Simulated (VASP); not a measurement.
The system is TiGe4.

```
Ti Ge
1.0
     2.32413   -2.51722    0.00000
     2.32413    2.51722    0.00000
     0.00000    0.00000    7.50094
Ti Ge
1 4
Cartesian
  0.0000 0.0000 3.7505
  0.0000 0.0000 0.0000
  2.3241 0.0000 2.6813
  2.3241 0.0000 4.8197
  2.3241 0.0000 0.0000
```

The cell was generated, and may not be a known phase.

```yaml
Program: VASP 6.6.1
Task: relaxation of cell and atoms
Functional: PBE
Potentials_or_basis: VASP PAW PBE potentials, release 64 (Ti_sv, Ge_d)
Cutoff: 600 eV
k_mesh: 6 × 6 × 2
Occupations: gaussian, width 0.1 eV
Spin: no spin polarisation
```

At the start: pressure 17.6 GPa; volume 17.55 Å³/atom.

Question: How do energy, volume and symmetry change on relaxing?

Answer: Over 10 steps the energy falls by 285.9 meV/atom and the volume is 19.39 Å³/atom (+10.5 %); space group Cmmm (No. 65, to 0.1 Å) before, P4/mmm (No. 123, to 0.1 Å).

The path:
| step | energy change (eV) | largest force (eV/Å) | pressure (GPa) | volume (Å³) |
| --- | --- | --- | --- | --- |
| 1 | 0.0000 | 5.5418 | 17.55 | 87.77 |
| 2 | -0.7384 | 1.0738 | -8.23 | 114.08 |
| 3 | -1.3858 | 0.2254 | -1.96 | 100.61 |
| 4 | -1.3865 | 0.2711 | -1.74 | 100.34 |
| 5 | -1.3865 | 0.3163 | -1.53 | 100.08 |
| 6 | -1.4201 | 0.2595 | -0.21 | 97.72 |
| 7 | -1.4221 | 0.2302 | 0.29 | 97.00 |
| 8 | -1.4288 | 0.0460 | 0.06 | 96.88 |
| 9 | -1.4289 | 0.0262 | 0.05 | 96.87 |
| 10 | -1.4295 | 0.0019 | -0.02 | 96.95 |

Final structure:
```
Ti Ge
1.0
     2.49312   -2.49528    0.00000
     2.49312    2.49528    0.00000
     0.00000    0.00000    7.79174
Ti Ge
1 4
Direct
  0.00000 0.00000 0.50000
  0.00000 0.00000 0.00000
  0.50000 0.50000 0.33356
  0.50000 0.50000 0.66644
  0.50000 0.50000 0.00000
```

Caveat: the k points lie up to 0.40 Å⁻¹ apart in the final cell, too coarse for converged energies and pressures of a metal.

Run time: the PBE cell relaxation behind this (5 atoms in its input) took 10 min on one MPI rank of Intel Xeon 6975P-C (Granite Rapids). The command was `mpirun -np 1 vasp_std > vasp.out`. The host was shared, so the time is rough.
